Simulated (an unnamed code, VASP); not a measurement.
**One calculation of KCl, two programs**

```
K Cl
1.0
     0.00000    3.03933    3.02414
     3.03933    0.00000    3.02414
     3.03933    3.03933    0.00000
K Cl
1 1
Direct
  0.00000 0.00000 0.00000
  0.50000 0.50000 0.50000
```

Change from the starting cell: z stretched by -0.5 %, x and y held.

Alike in both runs: task single point; functional LDA; k mesh 6 × 6 × 6; no spin polarisation.

|  | VASP | unnamed code |
| --- | --- | --- |
| version | VASP 6.6.1 | unnamed code |
| potentials or method | VASP PAW LDA potentials, release 64 (K_sv, Cl), cutoff 520 eV | all-electron LAPW, scalar-relativistic |
| occupations | gaussian, width 0.01 eV | fixed |

```csv
,VASP,unnamed code,unnamed code less VASP
gap on the k mesh at the Fermi level (eV),5.13,5.12,-0.003
pressure (GPa),0.2,0.1,-0.10
"traceless stress, the component that is largest in VASP (GPa)",0.19,0.18,-0.005
```

LDA's correlation is that of Perdew and Zunger in VASP and of Perdew and Wang (1992) in the unnamed code. The unnamed code ran all-electron here, and VASP with PAW potentials.

How long it took:

- unnamed code: 4 s of wall time on 1 thread of an Intel Xeon Platinum 8488C (Sapphire Rapids), started by `dft run input.yaml --threads 1 --pin off --max-ram 3072MiB --backend cpu --events-out ev --progress --plain --runs-dir out`.

Each run was timed once on a host shared with other jobs, which can slow it. A run may also have computed things that aren't shown. The unnamed code was a development build.
